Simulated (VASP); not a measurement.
# Ni in VASP: further runs

The runs below take Ni through relaxation of cell and atoms, single point, with BLYP, r2SCAN, PBE, PBEsol.

Everything below comes from runs of VASP 6.6.1. Logs are shortened: lines on timing, memory, paths and dates and some standing lists are left out, and cuts for length are marked.

### 1 The cell of the first run

The structure is hexagonal, space group P6_3/mmc (No. 194). The conventional cell has a = 2.448 Å, b = 2.448 Å, c = 4.073 Å, α = 90.00°, β = 90.00°, γ = 120.00°. Ni (site symmetry -6m2) has 12 Ni at 2.45 to 2.48 Å within 3.2 Å.

This isn't the form of Ni at room conditions, which is fcc.

### 2 Relaxation of cell and atoms, BLYP, collinear spin, ferromagnetic start

File INCAR:

```
AGGAC = 1.0
AGGAX = 1.0
ALDAC = 0.0
ALDAX = 1.0
ALGO = Normal
EDIFF = 1E-7
EDIFFG = -0.01
ENCUT = 600
GGA = B5
IBRION = 2
ISIF = 3
ISMEAR = -1
ISPIN = 2
LASPH = True
LCHARG = False
LMAXMIX = 4
LORBIT = 11
LREAL = False
LWAVE = False
MAGMOM = 1 1
NELM = 150
NSW = 60
PREC = Accurate
SIGMA = 0.05
```

File KPOINTS:

```
k-points
0
Gamma
  12 12 7
```

File POSCAR:

```
Ni
1.0
    2.4480228978      0.0000000000      0.0000000000
   -1.2240114489      2.1200500186      0.0000000000
    0.0000000000      0.0000000000      4.0728075700
Ni
2
Direct
    0.6666666667      0.3333333333      0.7500000000
    0.3333333333      0.6666666667      0.2500000000
```

Potentials or basis: VASP PAW PBE potentials, release 64 (Ni).

The run is started by

```bash
$ cat potpaw_PBE.64/Ni/POTCAR > POTCAR
$ mpirun -np 1 vasp_std > vasp.out
```

OUTCAR:

```text
EDIFF = 1E-7
   EDIFFG = -0.01
   ENCUT = 600
   GGA = B5
   IBRION = 2
   ISIF = 3
   ISMEAR = -1
   ISPIN = 2
   LASPH = True
   LORBIT = 11
   LREAL = False
   NELM = 150
   NSW = 60
   PREC = Accurate

 ion  position               nearest neighbor table
   1  0.667  0.333  0.750-   2 2.48   2 2.48   2 2.48   2 2.48   2 2.48   2 2.48
   2  0.333  0.667  0.250-   1 2.48   1 2.48   1 2.48   1 2.48   1 2.48   1 2.48

  LATTYP: Found a hexagonal cell.
 ALAT       =     2.4480228978
 C/A-ratio  =     1.6637130207

  Lattice vectors:

 A1 = (   2.4480228978,   0.0000000000,   0.0000000000)
 A2 = (  -1.2240114489,   2.1200500186,   0.0000000000)
 A3 = (   0.0000000000,   0.0000000000,   4.0728075700)

Analysis of symmetry for initial positions (statically):
=====================================================================
 Subroutine PRICEL returns:
 Original cell was already a primitive cell.

 Routine SETGRP: Setting up the symmetry group for a
 hexagonal supercell.

 Subroutine GETGRP returns: Found 24 space group operations
 (whereof 12 operations were pure point group operations)
 out of a pool of 24 trial point group operations.

The static configuration has the point symmetry D_3d.
 The point group associated with its full space group is D_6h.

Analysis of symmetry for dynamics (positions and initial velocities):
=====================================================================
 Subroutine PRICEL returns:
 Original cell was already a primitive cell.

 Routine SETGRP: Setting up the symmetry group for a
 hexagonal supercell.

 Subroutine GETGRP returns: Found 24 space group operations
 (whereof 12 operations were pure point group operations)
 out of a pool of 24 trial point group operations.

The dynamic configuration has the point symmetry D_3d.
 The point group associated with its full space group is D_6h.

Analysis of structural, dynamic, and magnetic symmetry:
=====================================================================
 Subroutine PRICEL returns:
 Original cell was already a primitive cell.

 Routine SETGRP: Setting up the symmetry group for a
 hexagonal supercell.

 Subroutine GETGRP returns: Found 24 space group operations
 (whereof 12 operations were pure point group operations)
 out of a pool of 24 trial point group operations.

The overall configuration has the point symmetry D_3d.
 The point group associated with its full space group is D_6h.

 Subroutine INISYM returns: Found 24 space group operations
 (whereof 12 operations are pure point group operations),
 and found     1 'primitive' translations

[... 116 lines left out ...]
  Fermi-wavevector in a.u.,A,eV,Ry     =   1.607187  3.037143 35.144518  2.583049
  Thomas-Fermi vector in A             =   2.703255
   LORBIT       =     11    0 simple, 1 ext, 2 COOP (PROOUT), +10 PAW based schemes
   GGA     = B5    functional components
   LHFCALC =     F    Hartree Fock is set to
   AEXX    =    0.0000 exact exchange contribution
   IVDW    =     0    specifies the selected vdW correction
   LEPSILON=     F    determine dielectric tensor
   LRPA    =     F    only Hartree local field effects (RPA)
 conjugate gradient relaxation of ions
 spin polarized calculation
  energy-cutoff  :      600.00
  volume of cell :       21.14
 maximum number of plane-waves:       722
 NGX is ok and might be reduce to    20
   NGX =  9   NGY =  9   NGZ = 17

--------------------------------------- Ionic step        1  -------------------------------------------

 number of electron      20.0000004 magnetization       1.1926086

 Free energy of the ion-electron system (eV)
  ---------------------------------------------------
  ext. energy  EPLUGINS =         0.00000000
  ---------------------------------------------------
  free energy    TOTEN  =        -9.08628666 eV

  energy without entropy =       -9.05086607  energy(sigma->0) =       -9.06857637

 E-fermi :  10.2562     XC(G=0): -12.8309

 val. band max:       10.2561827581   @ k =   0.2500   0.1667   0.1429
 cond. band min:      10.2647973259   @ k =   0.5000  -0.0000   0.1429
 fundamental gap:      0.0086145677
 Fermi energy:        10.2562079062

 spin component 1

 k-point     1 :       0.0000    0.0000    0.0000
  band No.  band energies     occupation
      1       1.1944      1.00000
      2       5.2938      1.00000
      3       7.7109      1.00000
      4       7.8672      1.00000
      5       7.8672      1.00000
      6       8.1292      1.00000
      7       8.1292      1.00000
      8       8.6472      1.00000
      9       8.6472      1.00000
     10       9.5902      1.00000
     11       9.5902      1.00000
     12       9.9542      0.99762
[... 954 lines left out ...]
  FREE ENERGIE OF THE ION-ELECTRON SYSTEM (eV)
  ---------------------------------------------------
  free  energy   TOTEN  =        -9.1772604124 eV

  energy  without entropy=       -9.1394837622  energy(sigma->0) =       -9.15837209

[... ionic steps 4 to 7 ...]

--------------------------------------- Ionic step        8  -------------------------------------------

 number of electron      20.0000009 magnetization       1.2812188

------------------------ aborting loop because EDIFF is reached ----------------------------------------
[... 67 lines left out ...]
--------------------------------------- Ionic step       10  -------------------------------------------

 number of electron      20.0000009 magnetization       1.2820695

 Free energy of the ion-electron system (eV)
  ---------------------------------------------------
  ext. energy  EPLUGINS =         0.00000000
  ---------------------------------------------------
  free energy    TOTEN  =        -9.17788290 eV

  energy without entropy =       -9.13952172  energy(sigma->0) =       -9.15870231

 E-fermi :   9.0839     XC(G=0): -12.3472

 val. band max:        9.0826066321   @ k =   0.2500   0.2500   0.0000
 cond. band min:       9.0852511802   @ k =   0.3333   0.3333   0.2857
 fundamental gap:      0.0026445481
 Fermi energy:         9.0838954867

 spin component 1

 k-point     1 :       0.0000    0.0000    0.0000
  band No.  band energies     occupation
      1       0.5777      1.00000
      2       4.5665      1.00000
      3       6.7787      1.00000
      4       6.8721      1.00000
      5       6.8721      1.00000
      6       7.1126      1.00000
      7       7.1126      1.00000
      8       7.4986      1.00000
      9       7.4986      1.00000
     10       8.3719      1.00000
     11       8.3719      1.00000
     12       9.0644      0.59622
[... 882 lines left out ...]
  FREE ENERGIE OF THE ION-ELECTRON SYSTEM (eV)
  ---------------------------------------------------
  free  energy   TOTEN  =        -9.1778829043 eV

  energy  without entropy=       -9.1395217174  energy(sigma->0) =       -9.15870231

 reached required accuracy - stopping structural energy minimisation

 total charge

# of ion       s       p       d       tot
------------------------------------------
    1        0.478   0.438   8.348   9.264
    2        0.478   0.438   8.348   9.264
--------------------------------------------------
tot          0.956   0.876  16.696  18.528

 magnetization (x)

# of ion       s       p       d       tot
------------------------------------------
    1       -0.004  -0.021   0.679   0.653
    2       -0.004  -0.021   0.679   0.653
--------------------------------------------------
tot         -0.009  -0.042   1.357   1.306
```

Run time: 5.9 min. Hardware: 1 thread of AMD EPYC 7R43 (Zen 3), shared host; peak memory 0.15 GiB.

Results:

- Free energy: -9.1779 eV
- Relaxed volume: 11.49 Å³/atom
- Relaxed cell: a = 2.529 Å, b = 2.529 Å, c = 4.149 Å, α = 90.00°, β = 90.00°, γ = 120.00°
- Space group after relaxing (to 0.1 Å): P6_3/mmc (No. 194)
- Energy gained by relaxing: 45.8 meV/atom
- Ionic steps: 10
- Pressure after relaxing: 0.0 GPa
- Net moment: 1.28 μB per cell
- Site moments: Ni +0.65 μB
- Valence electrons inside the program's atomic spheres: Ni 9.26

Step by step:
| step | energy change (eV) | largest force (eV/Å) | pressure (GPa) | volume (Å³) |
| --- | --- | --- | --- | --- |
| 1 | 0.0000 | 0.0000 | 16.95 | 21.14 |
| 2 | -0.0320 | 0.0000 | -10.07 | 24.74 |
| 3 | -0.0910 | 0.0000 | -0.18 | 23.01 |
| 4 | -0.0910 | 0.0000 | 0.10 | 22.97 |
| 5 | -0.0914 | 0.0000 | 0.14 | 22.97 |
| 6 | -0.0916 | 0.0000 | 0.18 | 22.96 |
| 7 | -0.0916 | 0.0000 | 0.17 | 22.96 |
| 8 | -0.0916 | 0.0000 | 0.17 | 22.96 |
| 9 | -0.0916 | 0.0000 | -0.15 | 23.01 |
| 10 | -0.0916 | 0.0000 | -0.03 | 22.99 |

Final structure:
```
Ni
1.0
     2.52949    0.00000    0.00000
    -1.26474    2.19060    0.00000
     0.00000    0.00000    4.14870
Ni
2
Direct
  0.66667 0.33333 0.75000
  0.33333 0.66667 0.25000
```

Caveat: the PAW data sets were made with another functional, which shifts forces and pressure a little.

### 3 Single point, r2SCAN, collinear spin, ferromagnetic start

This run uses another cell than the first one, of 11.20 Å³/atom.

File POSCAR:

```
Ni
1.0
    2.4960355362      0.0000000000      0.0000000000
   -1.2480177681      2.1616301831      0.0000000000
    0.0000000000      0.0000000000      4.1526868216
Ni
2
Direct
    0.6666666667      0.3333333333      0.7500000000
    0.3333333333      0.6666666667      0.2500000000
```

File INCAR.step1:

```
SYSTEM = Ni
ALGO = Normal ; EDIFF = 1E-5
ENCUT = 760 ; GGA = PE
GGA_COMPAT = .FALSE. ; ISMEAR = -1
ISPIN = 2 ; LASPH = .TRUE.
LCHARG = .FALSE. ; LMAXMIX = 4
LREAL = .FALSE. ; LWAVE = .TRUE.
MAGMOM = 1 1 ; NBANDS = 29
NELM = 200 ; PREC = Accurate
SIGMA = 0.05
```

File INCAR.step2:

```
SYSTEM = Ni
ALGO = Normal ; EDIFF = 1E-6
ENCUT = 760 ; GGA_COMPAT = .FALSE.
ISIF = 2 ; ISMEAR = -1
ISPIN = 2 ; ISTART = 1
LASPH = .TRUE. ; LCHARG = .TRUE.
LELF = .TRUE. ; LMAXMIX = 4
LMIXTAU = .TRUE. ; LORBIT = 11
LREAL = .FALSE. ; LVHAR = .TRUE.
LWAVE = .FALSE. ; MAGMOM = 1 1
METAGGA = R2SCAN ; NBANDS = 29
NELM = 200 ; PREC = Accurate
SIGMA = 0.05
```

File KPOINTS:

```
k-points
0
G
  12 12 7
  0 0 0
```

Potentials or basis: VASP PAW PBE potentials, release 64 (Ni_sv_GW).

The run is started by

```bash
$ cat potpaw_PBE.64/Ni_sv_GW/POTCAR > POTCAR
$ cp INCAR.step1 INCAR
$ mpirun -np 1 vasp_std > vasp.out
$ cp INCAR.step2 INCAR
$ mpirun -np 1 vasp_std > vasp.out
```

It took 6.1 min on 1 thread of Intel Xeon 6975P-C (Granite Rapids), shared host; peak memory 0.29 GiB.

The run converged. Its results:

```yaml
Free_energy: -25.6800 eV
Pressure: -11.4 GPa
Net_moment: 1.55 μB per cell
Site_moments: Ni +0.85 μB
Valence_electrons_inside_the_program's_atomic_spheres: Ni 16.32
```

Stress tensor (GPa, compression positive):
```
-11.66   0.00   0.00
  0.00 -11.66   0.00
  0.00   0.00 -10.77
```

Levels at points of the mesh, in eV from the Fermi level:
Spin up:
| k point | band 15 | band 16 | band 17 | band 18 | band 19 | band 20 | band 21 | band 22 | band 23 | band 24 |
| --- | --- | --- | --- | --- | --- | --- | --- | --- | --- | --- |
| (0.00, 0.00, 0.00) | -2.57 | -1.94 | -1.94 | -1.07 | -1.07 | -0.65 | 5.06 | 23.14 | 25.00 | 25.00 |
| (0.50, 0.00, 0.00) | -2.62 | -1.14 | -1.03 | -0.92 | 0.79 | 2.76 | 9.20 | 9.75 | 12.23 | 13.11 |
Spin down:
```
           k point  band 14  band 15  band 16  band 17  band 18  band 19  band 20  band 21
(0.00, 0.00, 0.00)    -1.27    -1.27    -1.10    -1.10    -0.84    -0.19    -0.19     5.94
(0.50, 0.00, 0.00)    -1.87    -1.10    -0.03     0.31     0.43     1.79     3.47     9.30
```

Caveat: the cell stands under tension; the PAW data sets were made with another functional, which shifts forces and pressure a little.

### 4 Single point, PBE

File INCAR:

```
PREC = Accurate ; ENCUT = 690
EDIFF = 1E-6 ; ISMEAR = -1
SIGMA = 0.05 ; LREAL = F
LASPH = T ; NELM = 120
ALGO = Normal ; ISIF = 2
LWAVE = F ; LCHARG = T
GGA = PE ; LELF = T
LVHAR = T ; NBANDS = 25
GGA_COMPAT = F
```

File KPOINTS:

```
regular mesh
0
Gamma
  12 12 7
```

File POSCAR:

```
Ni
1.0
    2.4480228978      0.0000000000      0.0000000000
   -1.2240114489      2.1200500186      0.0000000000
    0.0000000000      0.0000000000      4.0728075700
Ni
2
Direct
    0.6666666667      0.3333333333      0.7500000000
    0.3333333333      0.6666666667      0.2500000000
```

The run is started by

```bash
$ cat potpaw_PBE.64/Ni_sv_GW/POTCAR > POTCAR
$ mpirun -np 1 vasp_std > vasp.out
```

It took 55 s on 1 thread of Intel Xeon Platinum 8175M at 2.50GHz (Skylake/Cascade Lake), shared host; peak memory 0.2 GiB.

Results (log left out):

```
Free energy            : -12.6938 eV
Pressure               : 4.8 GPa
Band gap on the k mesh : zero (bands 18 and 19 overlap by 0.50 eV)
```

Stress tensor (GPa, compression positive):
```
5.33 0.00 0.00
0.00 5.33 0.00
0.00 0.00 3.67
```

Levels at points of the mesh, in eV from the Fermi level:
```csv
k point,band 16,band 17,band 18,band 19,band 20,band 21
"(0.00, 0.00, 0.00)",-1.10,-1.10,-0.48,-0.14,-0.14,5.96
"(0.50, 0.00, 0.00)",0.01,0.04,0.13,1.63,3.53,9.61
```

Caveat: the cell stands under pressure; the run has no spin polarisation.

### 5 Single point, PBEsol, collinear spin, ferromagnetic start (atoms moved at random)

File INCAR:

```
  ALGO = Normal
  EDIFF = 1E-7
  ENCUT = 520
  GGA = PS
  ISIF = 2
  ISMEAR = -1
  ISPIN = 2
  LASPH = T
  LCHARG = F
  LMAXMIX = 4
  LORBIT = 11
  LREAL = F
  LUSENCCL = F
  LWAVE = F
  MAGMOM = 1 1
  NBANDS = 21
  NELM = 150
  PREC = Accurate
  SIGMA = 0.05
```

File KPOINTS:

```
k-points
0
Gamma
  12 12 7
```

File POSCAR:

```
Ni
1.0
    2.4480228978      0.0000000000      0.0000000000
   -1.2240114489      2.1200500186      0.0000000000
    0.0000000000      0.0000000000      4.0728075700
Ni
2
Direct
    0.6727700000      0.3354790000      0.7554090000
    0.3421770000      0.6583580000      0.2444720000
```

Potentials or basis: VASP PAW PBE potentials, release 64 (Ni).

The run is started by

```bash
$ cat potpaw_PBE.64/Ni/POTCAR > POTCAR
$ mpirun -np 1 vasp_std > vasp.out
```

Wall time 31 min (1 × NVIDIA H100 80GB with 1 thread of Intel Xeon Platinum 8481C at 2.70GHz (Sapphire Rapids), shared host); peak memory 1.4 GiB.

It converged, with:

```
Free energy                                           : -12.2166 eV
Pressure                                              : -2.8 GPa
Largest force                                         : 0.402 eV/Å
Net moment                                            : 1.27 μB per cell
Site moments                                          : Ni +0.64 μB
Valence electrons inside the program's atomic spheres : Ni 9.37
```

Forces on the atoms (eV/Å):
```
Ni   0.040 -0.042 -0.398
Ni  -0.040  0.042  0.398
```

Stress tensor (GPa, compression positive):
```
-1.24 -0.29 -0.10
-0.29 -1.89  0.11
-0.10  0.11 -5.18
```

Levels at points of the mesh, in eV from the Fermi level:
Spin up:
```csv
k point,band 8,band 9,band 10,band 11,band 12,band 13,band 14,band 15
"(0.00, 0.00, 0.00)",-1.69,-1.60,-0.74,-0.69,-0.60,5.55,23.03,25.19
"(0.50, 0.00, 0.00)",-0.59,-0.55,-0.47,1.18,3.17,9.29,9.96,12.48
"(0.00, 0.50, 0.00)",-0.58,-0.55,-0.48,1.14,3.22,9.22,9.87,12.55
"(0.50, 0.50, 0.00)",-0.60,-0.55,-0.46,1.28,3.07,9.45,10.13,12.36
```
Spin down:
```csv
k point,band 6,band 7,band 8,band 9,band 10,band 11,band 12,band 13
"(0.00, 0.00, 0.00)",-1.48,-1.46,-1.02,-0.94,-0.63,-0.04,0.03,5.98
"(0.50, 0.00, 0.00)",-1.79,-1.48,0.17,0.18,0.31,1.67,3.55,9.42
"(0.00, 0.50, 0.00)",-1.78,-1.47,0.17,0.19,0.30,1.63,3.60,9.35
"(0.50, 0.50, 0.00)",-1.79,-1.48,0.16,0.17,0.32,1.75,3.45,9.58
```

Caveat: the cell differs from its parent crystal (atoms moved at random); the PAW data sets were made with another functional, which shifts forces and pressure a little.

### 6 The runs side by side

```tsv
task	level	potentials or basis	spin	cell	cutoff (eV)	gap on the mesh (eV)	pressure (GPa)	moment (μB)
relaxation of cell and atoms	BLYP	VASP PAW PBE potentials, release 64 (Ni)	collinear, ferromagnetic start	relaxed from a = 2.448, b = 2.448, c = 4.073 Å, angles 90.0, 90.0, 120.0°, 2 atoms, atomic positions A	600	none	0.0	1.28
single point	r2SCAN	VASP PAW PBE potentials, release 64 (Ni_sv_GW)	collinear, ferromagnetic start	a = 2.496, b = 2.496, c = 4.153 Å, angles 90.0, 90.0, 120.0°, 2 atoms, atomic positions A	760	none	-11.4	1.55
single point	PBE	VASP PAW PBE potentials, release 64 (Ni_sv_GW)	off	a = 2.448, b = 2.448, c = 4.073 Å, angles 90.0, 90.0, 120.0°, 2 atoms, atomic positions A	690	none	4.8	-
single point	PBEsol	VASP PAW PBE potentials, release 64 (Ni)	collinear, ferromagnetic start	a = 2.448, b = 2.448, c = 4.073 Å, angles 90.0, 90.0, 120.0°, 2 atoms, atomic positions B	520	none	-2.8	1.27
```

Alike in all rows: k mesh 12 × 12 × 7; smearing fermi-dirac 0.05 eV.

Caveats: the PAW data sets were made with another functional, which shifts forces and pressure a little (at least some runs); the cell stands under tension (at least some runs); the cell stands under pressure (at least some runs).

Total energies depend on the potentials used, so only differences within one code and one set of settings carry meaning.
